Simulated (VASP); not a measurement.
# AcC (F-43m) in VASP: further runs

The runs below take AcC through single point, with PBE.

Everything below comes from runs of VASP 6.6.1. Logs are shortened: lines on timing, memory, paths and dates and some standing lists are left out, and cuts for length are marked.

## Step 1: The cell of the first run

Symmetry: F-43m, No. 216, cubic system. The conventional cell has a = 6.091 Å, b = 6.091 Å, c = 6.091 Å, α = 90.00°, β = 90.00°, γ = 90.00°. Within 3.5 Å of Ac (site symmetry -43m) lie 4 C at 2.64 Å. C (site symmetry -43m) has 4 Ac at 2.64 Å within 3.5 Å.

## Step 2: Single point, PBE

Input file INCAR:

```
PREC = Accurate
ENCUT = 600
EDIFF = 1E-6
ISMEAR = 0
SIGMA = 0.1
LREAL = F
LASPH = T
NELM = 200
ALGO = Normal
ISIF = 2
LWAVE = F
LCHARG = F
GGA = PE
NBANDS = 14
GGA_COMPAT = F
LMAXMIX = 6
```

Input file KPOINTS:

```
regular mesh
0
Gamma
  6 6 6
```

Input file POSCAR:

```
AcC
1.0
    0.0000000000      3.0452732434      3.0452732434
    3.0452732434      0.0000000000      3.0452732434
    3.0452732434      3.0452732434      0.0000000000
Ac C
1 1
Direct
    0.0000000000      0.0000000000      0.0000000000
    0.2500000000      0.2500000000      0.2500000000
```

Potentials or basis: VASP PAW PBE potentials, release 64 (Ac, C).

Run with:

```bash
cat potpaw_PBE.64/Ac/POTCAR potpaw_PBE.64/C/POTCAR > POTCAR
mpirun -np 1 vasp_std > vasp.out
```

OUTCAR:

```text
PREC = Accurate
   ENCUT = 600
   EDIFF = 1E-6
   ISMEAR = 0
   LREAL = F
   LASPH = T
   NELM = 200
   ISIF = 2
   GGA = PE

 ion  position               nearest neighbor table
   1  0.000  0.000  0.000-   2 2.64   2 2.64   2 2.64   2 2.64
   2  0.250  0.250  0.250-   1 2.64   1 2.64   1 2.64   1 2.64

  LATTYP: Found a face centered cubic cell.
 ALAT       =     6.0905464868

  Lattice vectors:

 A1 = (   0.0000000000,   3.0452732434,   3.0452732434)
 A2 = (   3.0452732434,   0.0000000000,   3.0452732434)
 A3 = (   3.0452732434,   3.0452732434,   0.0000000000)

Analysis of symmetry for initial positions (statically):
=====================================================================
 Subroutine PRICEL returns:
 Original cell was already a primitive cell.

 Routine SETGRP: Setting up the symmetry group for a
 face centered cubic supercell.

 Subroutine GETGRP returns: Found 24 space group operations
 (whereof 24 operations were pure point group operations)
 out of a pool of 48 trial point group operations.

The static configuration has the point symmetry T_d .

Analysis of symmetry for dynamics (positions and initial velocities):
=====================================================================
 Subroutine PRICEL returns:
 Original cell was already a primitive cell.

 Routine SETGRP: Setting up the symmetry group for a
 face centered cubic supercell.

 Subroutine GETGRP returns: Found 24 space group operations
 (whereof 24 operations were pure point group operations)
 out of a pool of 48 trial point group operations.

The dynamic configuration has the point symmetry T_d .

 Subroutine INISYM returns: Found 24 space group operations
 (whereof 24 operations are pure point group operations),
 and found     1 'primitive' translations

----------------------------------------------------------------------------------------

                                     Primitive cell

  volume of cell :      56.4818

  direct lattice vectors                    reciprocal lattice vectors
     0.000000000  3.045273243  3.045273243    -0.164188879  0.164188879  0.164188879
     3.045273243  0.000000000  3.045273243     0.164188879 -0.164188879  0.164188879
     3.045273243  3.045273243  0.000000000     0.164188879  0.164188879 -0.164188879

  length of vectors
     4.306666722  4.306666722  4.306666722     0.284383480  0.284383480  0.284383480

  position of ions in fractional coordinates (direct lattice)
     0.000000000  0.000000000  0.000000000
     0.250000000  0.250000000  0.250000000

  ion indices of the primitive-cell ions
   primitive index   ion index
                 1           1
                 2           2

[... 78 lines left out ...]
   EFERMI_NEDOS =   21; number of points for ismear=-14 and -15
   IALGO  =     38    algorithm
   IMIX   =      4    mixing-type and parameters
     AMIX     =   0.40;   BMIX     =  1.00
     AMIX_MAG =   1.60;   BMIX_MAG =  1.00
  volume/ion in A,a.u.               =      28.24       190.58
  Fermi-wavevector in a.u.,A,eV,Ry     =   1.052291  1.988541 15.065939  1.107315
  Thomas-Fermi vector in A             =   2.187367
   LORBIT       =      0    0 simple, 1 ext, 2 COOP (PROOUT), +10 PAW based schemes
   GGA     = PE    functional components
   LHFCALC =     F    Hartree Fock is set to
   AEXX    =    0.0000 exact exchange contribution
   IVDW    =     0    specifies the selected vdW correction
   LEPSILON=     F    determine dielectric tensor
   LRPA    =     F    only Hartree local field effects (RPA)
 non-spin polarized calculation
 Gauss-broadening in eV      SIGMA  =   0.10
  energy-cutoff  :      600.00
  volume of cell :       56.48
 maximum number of plane-waves:      1896
 NGX is ok and might be reduce to    36
   NGX = 17   NGY = 17   NGZ = 17

 number of electron      15.0000000 magnetization

 Free energy of the ion-electron system (eV)
  ---------------------------------------------------
  ext. energy  EPLUGINS =         0.00000000
  ---------------------------------------------------
  free energy    TOTEN  =       -11.89030425 eV

  energy without entropy =      -11.87886278  energy(sigma->0) =      -11.88458351

 E-fermi :   4.1859     XC(G=0):  -9.1655

 val. band max:        4.1642753107   @ k =   0.5000   0.3333   0.1667
 cond. band min:       4.2067610586   @ k =   0.3333   0.3333   0.0000
 fundamental gap:      0.0424857480
 Fermi energy:         4.1859038829

 k-point     1 :       0.0000    0.0000    0.0000
  band No.  band energies     occupation
      1     -29.6736      2.00000
      2      -9.2333      2.00000
      3      -9.2333      2.00000
      4      -9.2333      2.00000
      5      -4.4272      2.00000
      6       2.9534      2.00000
      7       2.9534      2.00000
      8       2.9534      2.00000
      9       5.0291      0.00000
     10       8.8653      0.00000
     11       8.8653      0.00000
     12       9.3351      0.00000
     13       9.3351      0.00000
     14       9.3351      0.00000
[... 241 lines left out ...]
      1     -29.6180      2.00000
      2     -10.2326      2.00000
      3      -9.7075      2.00000
      4      -9.5791      2.00000
      5      -2.8828      2.00000
      6       2.6142      2.00000
      7       4.0037      1.99002
      8       4.6169      0.00000
      9       6.2194      0.00000
     10       7.8318      0.00000
     11       9.6260      0.00000
     12       9.6662      0.00000
     13      10.8354      0.00000
     14      11.0826      0.00000

------------------------ aborting loop because EDIFF is reached ----------------------------------------

  FORCE on cell =-STRESS in cart. coord.  units (eV):
  Direction    XX          YY          ZZ          XY          YZ          ZX
  --------------------------------------------------------------------------------------
  -------------------------------------------------------------------------------------
  Total       -0.6645954     -0.6645954     -0.6645954     -0.0000000      0.0000000      0.0000000
  in kB      -18.8520718    -18.8520718    -18.8520718     -0.0000000      0.0000000      0.0000000
  external PRESSURE =     -18.8520718 kB  Pullay stress =       0.0000000 kB

 VOLUME and BASIS-vectors are now :
 -----------------------------------------------------------------------------
  energy-cutoff  :      600.00
  volume of cell :       56.48
      direct lattice vectors                 reciprocal lattice vectors
     0.000000000  3.045273243  3.045273243    -0.164188879  0.164188879  0.164188879
     3.045273243  0.000000000  3.045273243     0.164188879 -0.164188879  0.164188879
     3.045273243  3.045273243  0.000000000     0.164188879  0.164188879 -0.164188879

 POSITION                                       TOTAL-FORCE (eV/Angst)
 -----------------------------------------------------------------------------------
      0.00000      0.00000      0.00000         0.000000      0.000000      0.000000
      1.52264      1.52264      1.52264        -0.000000     -0.000000     -0.000000
 -----------------------------------------------------------------------------------
    total drift:                                0.000000      0.000000     -0.000000

  FREE ENERGIE OF THE ION-ELECTRON SYSTEM (eV)
  ---------------------------------------------------
  free  energy   TOTEN  =       -11.8903042506 eV

  energy  without entropy=      -11.8788627784  energy(sigma->0) =      -11.88458351
```

OSZICAR:

```text
N       E                     dE             d eps       ncg     rms          rms(c)
DAV:   1     0.131639528966E+03    0.13164E+03   -0.61313E+03   448   0.102E+03
DAV:   2     0.255614232163E+01   -0.12908E+03   -0.12334E+03   486   0.237E+02
DAV:   3    -0.135536927678E+02   -0.16110E+02   -0.15605E+02   800   0.863E+01
DAV:   4    -0.141145561381E+02   -0.56086E+00   -0.55094E+00   672   0.162E+01
DAV:   5    -0.141435201976E+02   -0.28964E-01   -0.28933E-01   752   0.315E+00    0.150E+01
DAV:   6    -0.118702059225E+02    0.22733E+01   -0.99479E+00   562   0.149E+01    0.106E+01
DAV:   7    -0.119101295861E+02   -0.39924E-01   -0.96979E-01   744   0.640E+00    0.592E+00
DAV:   8    -0.118985917843E+02    0.11538E-01   -0.18615E-01   712   0.237E+00    0.842E-01
DAV:   9    -0.118893371511E+02    0.92546E-02   -0.39104E-02   660   0.970E-01    0.204E-01
DAV:  10    -0.118901551371E+02   -0.81799E-03   -0.48180E-03   674   0.467E-01    0.819E-02
DAV:  11    -0.118903163779E+02   -0.16124E-03   -0.31914E-04   674   0.117E-01    0.418E-02
DAV:  12    -0.118903055438E+02    0.10834E-04   -0.39794E-05   664   0.451E-02    0.172E-02
DAV:  13    -0.118903043190E+02    0.12247E-05   -0.39270E-05   766   0.351E-02    0.548E-03
DAV:  14    -0.118903042506E+02    0.68403E-07   -0.32370E-06   598   0.131E-02
   1 F= -.11890304E+02 E0= -.11884584E+02  d E =-.114415E-01
```

It took 11 s on 1 thread of Intel Xeon 6975P-C (Granite Rapids), shared host; peak memory 0.22 GiB.

Results:

| Property | Result |
| --- | --- |
| Free energy | -11.8903 eV |
| Pressure | -1.9 GPa |
| Band gap on the k mesh | zero (an odd number of electrons rules out a gap without spin polarisation) |

Caveat: spin-orbit coupling is left out, which moves the levels of the heavy elements; an odd number of electrons without spin polarisation forces a metal; a magnetic or distorted state may lie lower.

## Step 3: Single point, PBE

This run uses another cell than the first one, of 27.35 Å³/atom.

Input file INCAR:

```
SYSTEM = AcC
PREC = Accurate
ENCUT = 600
EDIFF = 1E-6
ISMEAR = 0
SIGMA = 0.1
LREAL = .FALSE.
LASPH = .TRUE.
NELM = 200
ALGO = Normal
ISIF = 2
LWAVE = .FALSE.
LCHARG = .TRUE.
GGA = PE
LELF = .TRUE.
LVHAR = .TRUE.
NBANDS = 14
GGA_COMPAT = .FALSE.
LMAXMIX = 6
```

Input file KPOINTS:

```
regular mesh
0
G
  6 6 6
  0 0 0
```

Input file POSCAR:

```
AcC
1.0
    0.0000000000      3.0129556806      3.0129556806
    3.0129556806      0.0000000000      3.0129556806
    3.0129556806      3.0129556806      0.0000000000
Ac C
1 1
Direct
    0.0000000000      0.0000000000      0.0000000000
    0.2500000000      0.2500000000      0.2500000000
```

Potentials or basis: VASP PAW PBE potentials, release 64 (Ac, C).

Run with:

```bash
cat potpaw_PBE.64/Ac/POTCAR potpaw_PBE.64/C/POTCAR > POTCAR
mpirun -np 1 vasp_std > vasp.out
```

Wall time 12 s (1 thread of Intel Xeon 6975P-C (Granite Rapids), shared host); peak memory 0.22 GiB.

Results (log left out):

```yaml
Free_energy: -11.9011 eV
Pressure: -0.1 GPa
Band_gap_on_the_k_mesh: zero (an odd number of electrons rules out a gap without spin polarisation)
```

Levels at points of the mesh, in eV from the Fermi level:
| k point | band 5 | band 6 | band 7 | band 8 | band 9 | band 10 | band 11 | band 12 |
| --- | --- | --- | --- | --- | --- | --- | --- | --- |
| (0.00, 0.00, 0.00) | -8.67 | -1.30 | -1.30 | -1.30 | 0.87 | 4.78 | 4.78 | 5.20 |
| (0.50, 0.00, 0.00) | -7.57 | -0.76 | -0.76 | -0.39 | 2.78 | 4.30 | 4.54 | 4.54 |
| (0.50, 0.50, 0.00) | -7.12 | -2.27 | 0.64 | 0.64 | 2.09 | 3.85 | 6.05 | 6.05 |

Caveat: spin-orbit coupling is left out, which moves the levels of the heavy elements; an odd number of electrons without spin polarisation forces a metal; a magnetic or distorted state may lie lower.

## Step 4: Single point, PBE

This run uses another cell than the first one, of 29.73 Å³/atom.

Input file INCAR:

```
PREC = Accurate ; ENCUT = 600
EDIFF = 1E-6 ; ISMEAR = 0
SIGMA = 0.1 ; LREAL = F
LASPH = T ; NELM = 200
ALGO = Normal ; ISIF = 2
LWAVE = F ; LCHARG = F
GGA = PE ; NBANDS = 14
GGA_COMPAT = F ; LMAXMIX = 6
```

Input file KPOINTS:

```
Automatic mesh
0
Gamma
  6 6 6
```

Input file POSCAR:

```
AcC
1.0
    0.0000000000      3.0977882746      3.0977882746
    3.0977882746      0.0000000000      3.0977882746
    3.0977882746      3.0977882746      0.0000000000
Ac C
1 1
Direct
    0.0000000000      0.0000000000      0.0000000000
    0.2500000000      0.2500000000      0.2500000000
```

Run with:

```bash
cat potpaw_PBE.64/Ac/POTCAR potpaw_PBE.64/C/POTCAR > POTCAR
mpirun -np 1 vasp_std > vasp.out
```

Run time: 11 s. Hardware: 1 thread of Intel Xeon 6975P-C (Granite Rapids), shared host; peak memory 0.21 GiB.

The run converged. Its results:

```yaml
Free_energy: -11.8324 eV
Pressure: -4.3 GPa
Band_gap_on_the_k_mesh: zero (an odd number of electrons rules out a gap without spin polarisation)
```

Levels at points of the mesh, in eV from the Fermi level:
| k point | band 4 | band 5 | band 6 | band 7 | band 8 | band 9 | band 10 | band 11 | band 12 | band 13 |
| --- | --- | --- | --- | --- | --- | --- | --- | --- | --- | --- |
| (0.00, 0.00, 0.00) | -13.58 | -8.52 | -1.13 | -1.13 | -1.13 | 0.80 | 4.52 | 4.52 | 5.07 | 5.07 |
| (0.50, 0.00, 0.00) | -13.69 | -7.59 | -0.65 | -0.65 | -0.55 | 2.74 | 4.15 | 4.36 | 4.36 | 5.87 |
| (0.50, 0.50, 0.00) | -13.86 | -7.23 | -2.05 | 0.54 | 0.54 | 1.92 | 3.70 | 5.78 | 5.78 | 5.90 |

Caveat: the cell stands under tension; spin-orbit coupling is left out, which moves the levels of the heavy elements; an odd number of electrons without spin polarisation forces a metal; a magnetic or distorted state may lie lower.

## Step 5: Single point, PBE

This run uses another cell than the first one, of 31.29 Å³/atom.

Input file INCAR:

```
SYSTEM = AcC
ALGO     = Normal         ! electronic algorithm
EDIFF    = 1E-6           ! SCF threshold, eV
ENCUT    = 600            ! plane-wave cutoff, eV
GGA      = PE             ! functional
GGA_COMPAT= .FALSE.      
ISIF     = 2              ! what is computed and relaxed
ISMEAR   = 0              ! smearing method
LASPH    = .TRUE.         ! aspherical terms in the spheres
LCHARG   = .FALSE.        ! write CHGCAR
LMAXMIX  = 6              ! l up to which the mixer works
LREAL    = .FALSE.        ! projectors in reciprocal space
LWAVE    = .FALSE.        ! write WAVECAR
NBANDS   = 14             ! bands
NELM     = 200            ! most SCF steps
PREC     = Accurate       ! precision mode
SIGMA    = 0.1            ! smearing width, eV
```

Input file KPOINTS:

```
k-points
0
G
  6 6 6
  0 0 0
```

Input file POSCAR:

```
AcC
1.0
    0.0000000000      3.1512089153      3.1512089153
    3.1512089153      0.0000000000      3.1512089153
    3.1512089153      3.1512089153      0.0000000000
Ac C
1 1
Direct
    0.0000000000      0.0000000000      0.0000000000
    0.2500000000      0.2500000000      0.2500000000
```

Run with:

```bash
cat potpaw_PBE.64/Ac/POTCAR potpaw_PBE.64/C/POTCAR > POTCAR
mpirun -np 1 vasp_std > vasp.out
```

It took 12 s on 1 thread of Intel Xeon 6975P-C (Granite Rapids), shared host; peak memory 0.21 GiB.

It converged, with:

| Item | Value |
| --- | --- |
| Free energy | -11.7284 eV |
| Pressure | -6.3 GPa |
| Band gap on the k mesh | zero (an odd number of electrons rules out a gap without spin polarisation) |

Levels at points of the mesh, in eV from the Fermi level:
```tsv
k point	band 5	band 6	band 7	band 8	band 9	band 10	band 11	band 12
(0.00, 0.00, 0.00)	-8.43	-1.03	-1.03	-1.03	0.75	4.37	4.37	4.97
(0.50, 0.00, 0.00)	-7.60	-0.63	-0.58	-0.58	2.70	4.05	4.24	4.24
(0.50, 0.50, 0.00)	-7.28	-1.93	0.49	0.49	1.83	3.60	5.61	5.61
```

Caveat: the cell stands under tension; spin-orbit coupling is left out, which moves the levels of the heavy elements; an odd number of electrons without spin polarisation forces a metal; a magnetic or distorted state may lie lower.

[end of part 1 of 2]

The gap in the log of VASP goes by the Fermi energy; the results here count the filled bands.